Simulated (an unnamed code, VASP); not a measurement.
# InAuC4N4 in VASP and in the unnamed code

The input INCAR:

```
SYSTEM = InAuC4N4
PREC     = Accurate       ! precision mode
ENCUT    = 700            ! plane-wave cutoff, eV
EDIFF    = 1E-6           ! SCF threshold, eV
ISMEAR   = 0              ! smearing method
SIGMA    = 0.1            ! smearing width, eV
LREAL    = .FALSE.        ! projectors in reciprocal space
LASPH    = .TRUE.         ! aspherical terms in the spheres
NELM     = 120            ! most SCF steps
ALGO     = Normal         ! electronic algorithm
ISIF     = 2              ! what is computed and relaxed
LWAVE    = .FALSE.        ! write WAVECAR
LCHARG   = .FALSE.        ! write CHGCAR
GGA      = PE             ! functional
NBANDS   = 45             ! bands
GGA_COMPAT= .FALSE.
```

The input KPOINTS:

```
regular mesh
0
G
  4 4 4
  0 0 0
```

The input POSCAR:

```
InAuC4N4
1.0
    5.9796167400      0.0000000000      0.0000000000
    0.0000000000      5.9796167400      0.0000000000
    0.0000000000      0.0000000000      5.9796167400
In C Au N
1 4 1 4
Direct
    0.0000000000      0.0000000000      0.0000000000
    0.1932026600      0.1932026600      0.1932026600
    0.1932026600      0.8067973400      0.8067973400
    0.8067973400      0.1932026600      0.8067973400
    0.8067973400      0.8067973400      0.1932026600
    0.5000000000      0.5000000000      0.5000000000
    0.3061697400      0.3061697400      0.3061697400
    0.3061697400      0.6938302600      0.6938302600
    0.6938302600      0.3061697400      0.6938302600
    0.6938302600      0.6938302600      0.3061697400
```

Input for the unnamed code:

```yaml
crystal:
  lattice:
    - [5.97961674, 0.0, 0.0]
    - [0.0, 5.97961674, 0.0]
    - [0.0, 0.0, 5.97961674]
  atoms:
    - { symbol: In, position: [0.0, 0.0, 0.0] }
    - { symbol: C, position: [0.19320266, 0.19320266, 0.19320266] }
    - { symbol: C, position: [0.19320266, 0.80679734, 0.80679734] }
    - { symbol: C, position: [0.80679734, 0.19320266, 0.80679734] }
    - { symbol: C, position: [0.80679734, 0.80679734, 0.19320266] }
    - { symbol: Au, position: [0.5, 0.5, 0.5] }
    - { symbol: "N", position: [0.30616974, 0.30616974, 0.30616974] }
    - { symbol: "N", position: [0.30616974, 0.69383026, 0.69383026] }
    - { symbol: "N", position: [0.69383026, 0.30616974, 0.69383026] }
    - { symbol: "N", position: [0.69383026, 0.69383026, 0.30616974] }
basis:
  ecutwfc: 420
kpoints:
  mp_grid: { grid: [4, 4, 4] }
hamiltonian:
  xc: pbe
scf:
  occupations: { method: gaussian, width: 0.1 }
  lower_state_search: "off"
output:
  forces: true
  stress: true
  eigenvalues: true
```

Alike in both runs: task single point; functional PBE; k mesh 4 × 4 × 4; occupations gaussian, width 0.1 eV; no spin polarisation.

|  | VASP | unnamed code |
| --- | --- | --- |
| version | VASP 6.6.1 | unnamed code |
| potentials or method | VASP PAW PBE potentials, release 64 (In_d, C, Au_sv_GW, N) | scalar-relativistic, plane waves, PAW |
| plane-wave cutoff (eV) | 700 | 420 |
| valence electrons in the cell | 68 | 68 |

```tsv
	VASP	unnamed code	unnamed code less VASP
gap on the k mesh at the Fermi level (eV)	3.61	3.60	-0.008
least direct gap on the mesh (eV)	3.64	3.63	-0.008
pressure (GPa)	9.1	9.0	-0.10
rms of the force components (eV/Å)	1.360	1.543	+0.1837
```

Atom by atom the forces differ by 0.184 eV/Å (rms over components). The functional is the same, so the differences come from potentials, cutoffs and numerics.

Neither program's run includes spin-orbit coupling. Noted on VASP's run: the standard files for N, O and F lose accuracy on very short bonds.

Time and hardware:

- unnamed code: 15 s of wall time on 1 thread of an Arm Neoverse N1, started by `dft run input.yaml --threads 1 --pin off --max-ram 2560MiB --backend cpu --events-out ev --progress --plain --runs-dir out`.

Each run was timed once on a shared host, so it is rough. A time includes anything else that the run computed. The unnamed code was a development build. These times show the scale of the cost.
